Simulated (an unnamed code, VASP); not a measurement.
## TaN in VASP and in the unnamed code

Contents of INCAR:

```
SYSTEM = TaN
PREC = Accurate ; ENCUT = 700
EDIFF = 1E-7 ; ISMEAR = 0
SIGMA = 0.1 ; LREAL = .False.
LASPH = .True. ; NELM = 120
ALGO = Normal ; ISIF = 3
LWAVE = .False. ; LCHARG = .False.
GGA = CA ; IBRION = 2
NSW = 100 ; EDIFFG = -0.05
GGA_COMPAT = .False. ; NELMIN = 4
```

Contents of KPOINTS:

```
Automatic mesh
0
Gamma
  6 6 6
  0 0 0
```

POSCAR

```
TaN
1.0
    5.2084955000      0.0000000000      0.0000000000
   -2.6042477500      4.5106894200      0.0000000000
    0.0000000000      0.0000000000      2.9147477500
Ta N
3 3
Direct
    0.0000000000      0.0000000000      0.0000000000
    0.3333333300      0.6666666700      0.5000000000
    0.6666666700      0.3333333300      0.5000000000
    0.3923921700      0.0000000000      0.0000000000
    0.6076078300      0.6076078300      0.0000000000
    0.0000000000      0.3923921700      0.0000000000
```

Input for the unnamed code:

```yaml
crystal:
  lattice:
    - [5.2084955, 0.0, 0.0]
    - [-2.60424775, 4.51068942, 0.0]
    - [0.0, 0.0, 2.91474775]
  atoms:
    - { symbol: Ta, position: [0.0, 0.0, 0.0] }
    - { symbol: Ta, position: [0.33333333, 0.66666667, 0.5] }
    - { symbol: Ta, position: [0.66666667, 0.33333333, 0.5] }
    - { symbol: "N", position: [0.39239217, 0.0, 0.0] }
    - { symbol: "N", position: [0.60760783, 0.60760783, 0.0] }
    - { symbol: "N", position: [0.0, 0.39239217, 0.0] }
basis:
  ecutwfc: 420
kpoints:
  mp_grid: { grid: [6, 6, 6] }
hamiltonian:
  xc: lda
  pseudopotentials: { kind: paw, paw: { folder: soft_1 } }
scf:
  occupations: { method: gaussian, width: 0.1 }
output:
  forces: true
  stress: true
  eigenvalues: true
relax:
  adjacent_minimum: "off"
  f_tol: 0.05
  max_steps: 80
  cell: { stress_tol: 0.5 }
```

Alike in both runs: task relaxation of cell and atoms; functional LDA; k mesh 6 × 6 × 6; occupations gaussian, width 0.1 eV; no spin polarisation.

|  | VASP | unnamed code |
| --- | --- | --- |
| version | VASP 6.6.1 | unnamed code |
| potentials or method | VASP PAW LDA potentials, release 64 (Ta_sv_GW, N) | scalar-relativistic, plane waves, PAW |
| plane-wave cutoff (eV) | 700 | 420 |
| valence electrons in the cell | 54 | 54 |

The unnamed code gave:

```
gap on the k mesh at the Fermi level, each at its own relaxed structure (eV)  : none
relaxed volume (Å³/atom)                                                      : 11.01
relaxed length of the cell vector where the two differ most in proportion (Å) : 5.154
```

Task: Estimate VASP's values.

Result: gap on the k mesh at the Fermi level, each at its own relaxed structure (eV): none; relaxed volume (Å³/atom): 11.03; relaxed length of the cell vector where the two differ most in proportion (Å): 5.160.

The unnamed code warns that its potentials were made for another functional, while VASP's fit it. LDA's correlation is that of Perdew and Zunger in VASP and of Perdew and Wang (1992) in the unnamed code. A gap of «none» marks a metal or a gap that the smearing closes.

Spin-orbit coupling is off throughout.

Run times:

|  | VASP | unnamed code |
| --- | --- | --- |
| wall time | not given | 4.3 s |
| run on | 1 core | 4 threads |
| processor | Intel Xeon Platinum 8259CL (Skylake/Cascade Lake) | Intel Xeon 6975P-C (Granite Rapids) |
| launch command | `mpirun -np 1 vasp_std > vasp.out` | `dft run input.yaml --threads 4 --pin off --max-ram 10240MiB --backend cpu --events-out ev --progress --plain --runs-dir out` |

Each run was timed once on a shared host, so it is rough. The unnamed code's time covers its whole relaxation, of 5 steps. The unnamed code was a development build.
